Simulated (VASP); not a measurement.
# BaTe (Fm-3m) in VASP: further runs

BaTe is run at these levels: PBEsol, LDA, r2SCAN; tasks: single point, relaxation of cell and atoms.

Program: VASP 6.6.1. These are calculated values, not measurements. Logs are shortened: lines on timing, memory, paths and dates and some standing lists are left out, and cuts for length are marked.

## (1) The cell of the first run

The structure is cubic, space group Fm-3m (No. 225). Conventional cell: a = 6.941 Å, b = 6.941 Å, c = 6.941 Å, α = 90.00°, β = 90.00°, γ = 90.00°. Ba (site symmetry m-3m) has 6 Te at 3.47 Å within 4.6 Å. Te (site symmetry m-3m) has 6 Ba at 3.47 Å within 4.6 Å.

## (2) Single point, PBEsol

File INCAR:

```
PREC     = Accurate       # precision mode
ENCUT    = 520            # plane-wave cutoff, eV
EDIFF    = 1E-6           # SCF threshold, eV
ISMEAR   = -1             # smearing method
SIGMA    = 0.02           # smearing width, eV
LREAL    = False          # projectors in reciprocal space
LASPH    = True           # aspherical terms in the spheres
NELM     = 60             # most SCF steps
ALGO     = Normal         # electronic algorithm
ISIF     = 2              # what is computed and relaxed
LWAVE    = False          # write WAVECAR
LCHARG   = True           # write CHGCAR
GGA      = PS             # functional
LELF     = True           # ELF
LVHAR    = True         
NBANDS   = 15             # bands
```

File KPOINTS:

```
regular mesh
0
Gamma
  6 6 6
```

File POSCAR:

```
BaTe
1.0
    0.0000000000      3.4705935491      3.4705935491
    3.4705935491      0.0000000000      3.4705935491
    3.4705935491      3.4705935491      0.0000000000
Ba Te
1 1
Direct
    0.0000000000      0.0000000000      0.0000000000
    0.5000000000      0.5000000000      0.5000000000
```

Potentials or basis: VASP PAW PBE potentials, release 64 (Ba_sv, Te).

On the command line:

```console
> cat potpaw_PBE.64/Ba_sv/POTCAR potpaw_PBE.64/Te/POTCAR > POTCAR
> mpirun -np 1 vasp_std > vasp.out
```

OUTCAR:

```text
PREC = Accurate
   ENCUT = 520
   EDIFF = 1E-6
   ISMEAR = -1
   LREAL = False
   LASPH = True
   NELM = 60
   ISIF = 2
   GGA = PS

 ion  position               nearest neighbor table
   1  0.000  0.000  0.000-   2 3.47   2 3.47   2 3.47   2 3.47   2 3.47   2 3.47
   2  0.500  0.500  0.500-   1 3.47   1 3.47   1 3.47   1 3.47   1 3.47   1 3.47

  LATTYP: Found a face centered cubic cell.
 ALAT       =     6.9411870982

  Lattice vectors:

 A1 = (   0.0000000000,   3.4705935491,   3.4705935491)
 A2 = (   3.4705935491,   0.0000000000,   3.4705935491)
 A3 = (   3.4705935491,   3.4705935491,   0.0000000000)

Analysis of symmetry for initial positions (statically):
=====================================================================
 Subroutine PRICEL returns:
 Original cell was already a primitive cell.

 Routine SETGRP: Setting up the symmetry group for a
 face centered cubic supercell.

 Subroutine GETGRP returns: Found 48 space group operations
 (whereof 48 operations were pure point group operations)
 out of a pool of 48 trial point group operations.

The static configuration has the point symmetry O_h .

Analysis of symmetry for dynamics (positions and initial velocities):
=====================================================================
 Subroutine PRICEL returns:
 Original cell was already a primitive cell.

 Routine SETGRP: Setting up the symmetry group for a
 face centered cubic supercell.

 Subroutine GETGRP returns: Found 48 space group operations
 (whereof 48 operations were pure point group operations)
 out of a pool of 48 trial point group operations.

The dynamic configuration has the point symmetry O_h .

 Subroutine INISYM returns: Found 48 space group operations
 (whereof 48 operations are pure point group operations),
 and found     1 'primitive' translations

----------------------------------------------------------------------------------------

                                     Primitive cell

  volume of cell :      83.6067

  direct lattice vectors                    reciprocal lattice vectors
     0.000000000  3.470593549  3.470593549    -0.144067576  0.144067576  0.144067576
     3.470593549  0.000000000  3.470593549     0.144067576 -0.144067576  0.144067576
     3.470593549  3.470593549  0.000000000     0.144067576  0.144067576 -0.144067576

  length of vectors
     4.908160467  4.908160467  4.908160467     0.249532361  0.249532361  0.249532361

  position of ions in fractional coordinates (direct lattice)
     0.000000000  0.000000000  0.000000000
     0.500000000  0.500000000  0.500000000

  ion indices of the primitive-cell ions
   primitive index   ion index
                 1           1
                 2           2

----------------------------------------------------------------------------------------

 KPOINTS: regular mesh

Automatic generation of k-mesh.
 Grid dimensions read from file:
 generate k-points for:    6    6    6

 Generating k-lattice:

  Cartesian coordinates                     Fractional coordinates (reciprocal lattice)
    -0.024011263  0.024011263  0.024011263     0.166666667  0.000000000  0.000000000
     0.024011263 -0.024011263  0.024011263     0.000000000  0.166666667  0.000000000
     0.024011263  0.024011263 -0.024011263     0.000000000  0.000000000  0.166666667

  Length of vectors
     0.041588727  0.041588727  0.041588727

  Shift w.r.t. Gamma in fractional coordinates (k-lattice)
     0.000000000  0.000000000  0.000000000

 Subroutine IBZKPT returns following result:
 ===========================================

 Found     16 irreducible k-points:

 Following reciprocal coordinates:
            Coordinates               Weight
  0.000000  0.000000  0.000000      1.000000
  0.166667  0.000000  0.000000      8.000000
  0.333333  0.000000  0.000000      8.000000
  0.500000  0.000000  0.000000      4.000000
  0.166667  0.166667  0.000000      6.000000
  0.333333  0.166667  0.000000     24.000000
[... 8 lines left out ...]
 -0.333333  0.333333  0.166667     24.000000
[... 46 lines left out ...]
  band No.  band energies     occupation
      1     -24.6025      2.00000
      2      -9.7472      2.00000
      3      -9.7472      2.00000
      4      -9.7472      2.00000
      5      -7.3209      2.00000
      6       2.3159      2.00000
      7       2.3159      2.00000
      8       2.3159      2.00000
      9       5.1624      0.00000
     10       5.1624      0.00000
     11       5.1624      0.00000
     12       5.1673      0.00000
     13       5.8354      0.00000
     14       5.8354      0.00000
     15       9.1520      0.00000

 k-point     2 :       0.1667    0.0000    0.0000
  band No.  band energies     occupation
      1     -24.5986      2.00000
      2      -9.8922      2.00000
      3      -9.7505      2.00000
      4      -9.7505      2.00000
      5      -7.0991      2.00000
      6       1.4629      2.00000
      7       1.9098      2.00000
      8       1.9098      2.00000
      9       5.2036      0.00000
     10       5.5124      0.00000
     11       5.5124      0.00000
     12       6.2961      0.00000
     13       6.6330      0.00000
     14       6.6330      0.00000
     15      10.0260      0.00000

 k-point     3 :       0.3333    0.0000    0.0000
  band No.  band energies     occupation
      1     -24.5908      2.00000
      2     -10.1330      2.00000
      3      -9.7569      2.00000
      4      -9.7569      2.00000
      5      -6.6901      2.00000
      6       0.3862      2.00000
      7       1.3418      2.00000
      8       1.3418      2.00000
      9       5.6365      0.00000
     10       6.4090      0.00000
     11       6.4090      0.00000
     12       7.6799      0.00000
     13       8.3417      0.00000
     14       8.3417      0.00000
     15      10.4601      0.00000
[... 199 lines left out ...]
 k-point    15 :      -0.3333    0.3333    0.1667
  band No.  band energies     occupation
      1     -24.5830      2.00000
      2     -10.0610      2.00000
      3      -9.8772      2.00000
      4      -9.8214      2.00000
      5      -6.7731      2.00000
      6       0.6542      2.00000
      7       1.2837      2.00000
      8       1.3155      2.00000
      9       5.8380      0.00000
     10       5.9585      0.00000
     11       7.6887      0.00000
     12       7.7312      0.00000
     13       7.8845      0.00000
     14       9.6104      0.00000
     15      10.5845      0.00000

 k-point    16 :      -0.3333    0.5000    0.1667
  band No.  band energies     occupation
      1     -24.5818      2.00000
      2      -9.9508      2.00000
      3      -9.9064      2.00000
      4      -9.8789      2.00000
      5      -6.9261      2.00000
      6       1.1738      2.00000
      7       1.2183      2.00000
      8       1.5291      2.00000
      9       4.7772      0.00000
     10       6.8399      0.00000
     11       7.0362      0.00000
     12       7.6727      0.00000
     13       8.1313      0.00000
     14       8.8901      0.00000
     15      10.4482      0.00000

------------------------ aborting loop because EDIFF is reached ----------------------------------------

  FORCE on cell =-STRESS in cart. coord.  units (eV):
  Direction    XX          YY          ZZ          XY          YZ          ZX
  --------------------------------------------------------------------------------------
  -------------------------------------------------------------------------------------
  Total        0.2063867      0.2063867      0.2063867      0.0000000      0.0000000      0.0000000
  in kB        3.9550410      3.9550410      3.9550410      0.0000000      0.0000000      0.0000000
  external PRESSURE =       3.9550410 kB  Pullay stress =       0.0000000 kB

 VOLUME and BASIS-vectors are now :
 -----------------------------------------------------------------------------
  energy-cutoff  :      520.00
  volume of cell :       83.61
      direct lattice vectors                 reciprocal lattice vectors
     0.000000000  3.470593549  3.470593549    -0.144067576  0.144067576  0.144067576
     3.470593549  0.000000000  3.470593549     0.144067576 -0.144067576  0.144067576
     3.470593549  3.470593549  0.000000000     0.144067576  0.144067576 -0.144067576

 POSITION                                       TOTAL-FORCE (eV/Angst)
 -----------------------------------------------------------------------------------
      0.00000      0.00000      0.00000         0.000000      0.000000     -0.000000
      3.47059      3.47059      3.47059         0.000000     -0.000000      0.000000
 -----------------------------------------------------------------------------------
    total drift:                                0.000000     -0.000000     -0.000000

  FREE ENERGIE OF THE ION-ELECTRON SYSTEM (eV)
  ---------------------------------------------------
  free  energy   TOTEN  =        -9.1900950847 eV

  energy  without entropy=       -9.1900950847  energy(sigma->0) =       -9.19009508
```

It took 29 s on 1 thread of Intel Xeon Platinum 8275CL at 3.00GHz (Skylake/Cascade Lake), shared host; peak memory 0.24 GiB.

What came out:

```
Free energy            : -9.1901 eV
Pressure               : 0.4 GPa
Band gap on the k mesh : 1.37 eV (least direct gap 1.76 eV)
```

Levels at points of the mesh, in eV from the valence-band top:
| k point | band 6 | band 7 | band 8 | band 9 | band 10 | band 11 |
| --- | --- | --- | --- | --- | --- | --- |
| (0.00, 0.00, 0.00) | 0.00 | 0.00 | 0.00 | 2.85 | 2.85 | 2.85 |
| (0.50, 0.00, 0.00) | -2.36 | -1.20 | -1.20 | 4.11 | 4.76 | 4.90 |
| (0.50, 0.50, 0.00) | -1.16 | -0.39 | -0.39 | 1.37 | 4.45 | 4.64 |

Caveat: the PAW data sets were made with another functional, which shifts forces and pressure a little; spin-orbit coupling is left out, which moves the levels of the heavy elements.

## (3) Single point, LDA

This run uses another cell than the first one, of 44.08 Å³/atom.

File INCAR:

```
PREC = Accurate
ENCUT = 520
EDIFF = 1E-6
ISMEAR = 0
SIGMA = 0.01
LREAL = False
LASPH = True
NELM = 80
ALGO = Normal
ISIF = 2
LWAVE = False
LCHARG = False
NBANDS = 15
```

KPOINTS is that of step 2.

File POSCAR:

```
BaTe
1.0
    0.0000000000      3.5323793482      3.5323793482
    3.5323793482      0.0000000000      3.5323793482
    3.5323793482      3.5323793482      0.0000000000
Ba Te
1 1
Direct
    0.0000000000      0.0000000000      0.0000000000
    0.5000000000      0.5000000000      0.5000000000
```

Potentials or basis: VASP PAW LDA potentials, release 64 (Ba_sv, Te).

On the command line:

```console
> cat potpaw_LDA.64/Ba_sv/POTCAR potpaw_LDA.64/Te/POTCAR > POTCAR
> mpirun -np 1 vasp_std > vasp.out
```

Wall time 21 s (1 thread of Intel Xeon Platinum 8275CL at 3.00GHz (Skylake/Cascade Lake), shared host); peak memory 0.2 GiB.

Results (log left out):

```yaml
Free_energy: -9.5669 eV
Pressure: -2.2 GPa
Band_gap_on_the_k_mesh: 1.45 eV (least direct gap 1.83 eV)
```

Levels at points of the mesh, in eV from the valence-band top:
```
           k point  band 5  band 6  band 7  band 8  band 9  band 10  band 11  band 12
(0.00, 0.00, 0.00)   -9.55    0.00    0.00    0.00    2.58     2.82     2.82     2.82
(0.50, 0.00, 0.00)   -8.87   -2.22   -1.09   -1.09    4.03     4.56     4.71     4.71
(0.50, 0.50, 0.00)   -9.35   -1.14   -0.39   -0.39    1.45     4.33     4.34     5.38
```

Caveat: spin-orbit coupling is left out, which moves the levels of the heavy elements.

## (4) Single point, r2SCAN

This run uses another cell than the first one, of 44.08 Å³/atom.

POSCAR is that of step 3.

File INCAR.step1:

```
  PREC = Accurate
  ENCUT = 520
  ISMEAR = -1
  SIGMA = 0.02
  LREAL = False
  LASPH = True
  NELM = 100
  NBANDS = 15
  GGA = PE
  ALGO = Normal
  EDIFF = 1E-4
  LWAVE = True
  LCHARG = False
```

File INCAR.step2:

```
  PREC = Accurate
  ENCUT = 520
  EDIFF = 1E-7
  ISMEAR = -1
  SIGMA = 0.02
  LREAL = False
  LASPH = True
  NELM = 100
  ALGO = Normal
  ISIF = 2
  LWAVE = False
  LCHARG = True
  METAGGA = R2SCAN
  LMIXTAU = True
  LELF = True
  LVHAR = True
  NBANDS = 15
  ISTART = 1
```

KPOINTS is that of step 3.

Potentials or basis: VASP PAW PBE potentials, release 64 (Ba_sv, Te).

On the command line:

```console
> cat potpaw_PBE.64/Ba_sv/POTCAR potpaw_PBE.64/Te/POTCAR > POTCAR
> cp INCAR.step1 INCAR
> mpirun -np 1 vasp_std > vasp.out
> cp INCAR.step2 INCAR
> mpirun -np 1 vasp_std > vasp.out
```

Run time: 1.8 min. Hardware: 1 thread of Intel Xeon Platinum 8275CL at 3.00GHz (Skylake/Cascade Lake), shared host; peak memory 0.26 GiB.

It converged, with:

| Property | Result |
| --- | --- |
| Free energy | -56.0284 eV |
| Pressure | 0.3 GPa |
| Band gap on the k mesh | 1.93 eV (least direct gap 2.32 eV) |

Levels at points of the mesh, in eV from the valence-band top:
```tsv
k point	band 6	band 7	band 8	band 9	band 10	band 11
(0.00, 0.00, 0.00)	0.00	0.00	0.00	3.36	3.36	3.36
(0.50, 0.00, 0.00)	-2.15	-1.07	-1.07	4.60	5.19	5.35
(0.50, 0.50, 0.00)	-1.14	-0.39	-0.39	1.93	4.90	5.23
```

Caveat: the PAW data sets were made with another functional, which shifts forces and pressure a little; spin-orbit coupling is left out, which moves the levels of the heavy elements. r2SCAN opens gaps a little over a GGA but as a rule still falls short of measured ones.

## (5) Single point, r2SCAN

This run uses another cell than the first one, of 44.08 Å³/atom.

POSCAR is that of step 4.

File INCAR.step1:

```
SYSTEM = BaTe
ALGO = Normal ; EDIFF = 1E-4
ENCUT = 520 ; GGA = PE
ISMEAR = 0 ; LASPH = .TRUE.
LCHARG = .FALSE. ; LREAL = .FALSE.
LWAVE = .TRUE. ; NBANDS = 15
NELM = 60 ; PREC = Accurate
SIGMA = 0.01
```

File INCAR.step2:

```
SYSTEM = BaTe
ALGO = Normal ; EDIFF = 1E-6
ENCUT = 520 ; ISIF = 2
ISMEAR = 0 ; ISTART = 1
LASPH = .TRUE. ; LCHARG = .TRUE.
LELF = .TRUE. ; LMIXTAU = .TRUE.
LREAL = .FALSE. ; LVHAR = .TRUE.
LWAVE = .FALSE. ; METAGGA = R2SCAN
NBANDS = 15 ; NELM = 60
PREC = Accurate ; SIGMA = 0.01
```

File KPOINTS:

```
k-points
0
G
  6 6 6
  0 0 0
```

On the command line:

```console
> cat potpaw_PBE.64/Ba_sv/POTCAR potpaw_PBE.64/Te/POTCAR > POTCAR
> cp INCAR.step1 INCAR
> mpirun -np 1 vasp_std > vasp.out
> cp INCAR.step2 INCAR
> mpirun -np 1 vasp_std > vasp.out
```

Wall time 90 s (1 thread of Intel Xeon Platinum 8275CL at 3.00GHz (Skylake/Cascade Lake), shared host); peak memory 0.26 GiB.

The run converged. Its results:

| Quantity | Value |
| --- | --- |
| Free energy | -56.0284 eV |
| Pressure | 0.3 GPa |
| Band gap on the k mesh | 1.93 eV (least direct gap 2.32 eV) |

Levels at points of the mesh, in eV from the valence-band top:
```
           k point  band 6  band 7  band 8  band 9  band 10  band 11
(0.00, 0.00, 0.00)    0.00    0.00    0.00    3.36     3.36     3.36
(0.50, 0.00, 0.00)   -2.15   -1.07   -1.07    4.60     5.19     5.35
(0.50, 0.50, 0.00)   -1.14   -0.39   -0.39    1.93     4.90     5.23
```

Caveat: the PAW data sets were made with another functional, which shifts forces and pressure a little; spin-orbit coupling is left out, which moves the levels of the heavy elements. A k mesh can miss the band edges.

## (6) Relaxation of cell and atoms, PBEsol

This run uses another cell than the first one, of 44.08 Å³/atom.

File INCAR:

```
PREC     = Accurate       # precision mode
ENCUT    = 600            # plane-wave cutoff, eV
EDIFF    = 1E-6           # SCF threshold, eV
ISMEAR   = -1             # smearing method
SIGMA    = 0.02           # smearing width, eV
LREAL    = F              # projectors in reciprocal space
LASPH    = T              # aspherical terms in the spheres
NELM     = 80             # most SCF steps
ALGO     = Normal         # electronic algorithm
ISIF     = 3              # what is computed and relaxed
LWAVE    = F              # write WAVECAR
LCHARG   = F              # write CHGCAR
GGA      = PS             # functional
IBRION   = 2              # ionic algorithm
NSW      = 80             # ionic steps
EDIFFG   = -0.005         # ionic threshold
```

File KPOINTS:

```
regular mesh
0
Gamma
  6 6 6
```

POSCAR is that of step 5.

Potentials or basis: VASP PAW PBE potentials, release 64 (Ba_sv, Te).

On the command line:

```console
> cat potpaw_PBE.64/Ba_sv/POTCAR potpaw_PBE.64/Te/POTCAR > POTCAR
> mpirun -np 1 vasp_std > vasp.out
```

It took 54 s on 1 thread of Intel Xeon Platinum 8275CL at 3.00GHz (Skylake/Cascade Lake), shared host; peak memory 0.25 GiB.

It converged, with:

```yaml
Free_energy: -9.1914 eV
Relaxed_volume: 42.31 Å³/atom
Relaxed_cell: a = 4.928 Å, b = 4.928 Å, c = 4.928 Å, α = 60.00°, β = 60.00°, γ = 60.00°
Space_group_after_relaxing_to_0.1_Å: Fm-3m (No. 225)
Energy_gained_by_relaxing: 6.8 meV/atom
Ionic_steps: 3
Pressure_after_relaxing: 0.0 GPa
Band_gap_on_the_k_mesh: 1.40 eV (least direct gap 1.79 eV)
```

The path:
| step | energy change (eV) | largest force (eV/Å) | pressure (GPa) | volume (Å³) |
| --- | --- | --- | --- | --- |
| 1 | 0.0000 | 0.0000 | -1.18 | 88.15 |
| 2 | -0.0132 | 0.0000 | 0.21 | 84.07 |
| 3 | -0.0136 | 0.0000 | 0.00 | 84.62 |

Final structure:
```
CELL_PARAMETERS angstrom
0.00000 3.48453 3.48453
3.48453 0.00000 3.48453
3.48453 3.48453 0.00000
ATOMIC_POSITIONS crystal
Ba 0.00000 0.00000 0.00000
Te 0.50000 0.50000 0.50000
```

Levels at points of the mesh, in eV from the valence-band top:
| k point | band 6 | band 7 | band 8 | band 9 | band 10 | band 11 |
| --- | --- | --- | --- | --- | --- | --- |
| (0.00, 0.00, 0.00) | 0.00 | 0.00 | 0.00 | 2.80 | 2.86 | 2.86 |
| (0.50, 0.00, 0.00) | -2.32 | -1.17 | -1.17 | 4.09 | 4.73 | 4.88 |
| (0.50, 0.50, 0.00) | -1.16 | -0.39 | -0.39 | 1.40 | 4.44 | 4.59 |

Caveat: the PAW data sets were made with another functional, which shifts forces and pressure a little; spin-orbit coupling is left out, which moves the levels of the heavy elements.

## (7) The runs side by side

```csv
task,level,potentials or basis,cell,cutoff (eV),smearing,gap on the mesh (eV),pressure (GPa)
single point,PBEsol,"VASP PAW PBE potentials, release 64 (Ba_sv, Te)","a = 4.908 Å, angles 60.0°, 2 atoms",520,fermi-dirac 0.02 eV,1.37,0.4
single point,LDA,"VASP PAW LDA potentials, release 64 (Ba_sv, Te)","a = 4.996 Å, angles 60.0°, 2 atoms",520,gaussian 0.01 eV,1.45,-2.2
single point,r2SCAN,"VASP PAW PBE potentials, release 64 (Ba_sv, Te)","a = 4.996 Å, angles 60.0°, 2 atoms",520,fermi-dirac 0.02 eV,1.93,0.3
single point,r2SCAN,"VASP PAW PBE potentials, release 64 (Ba_sv, Te)","a = 4.996 Å, angles 60.0°, 2 atoms",520,gaussian 0.01 eV,1.93,0.3
relaxation of cell and atoms,PBEsol,"VASP PAW PBE potentials, release 64 (Ba_sv, Te)","relaxed from a = 4.996 Å, angles 60.0°, 2 atoms",600,fermi-dirac 0.02 eV,1.40,0.0
```

Alike in all rows: no spin polarisation; k mesh 6 × 6 × 6.

Caveats: spin-orbit coupling is left out, which moves the levels of the heavy elements; the PAW data sets were made with another functional, which shifts forces and pressure a little (at least some runs).

Total energies depend on the potentials used, so only differences within one code and one set of settings carry meaning.
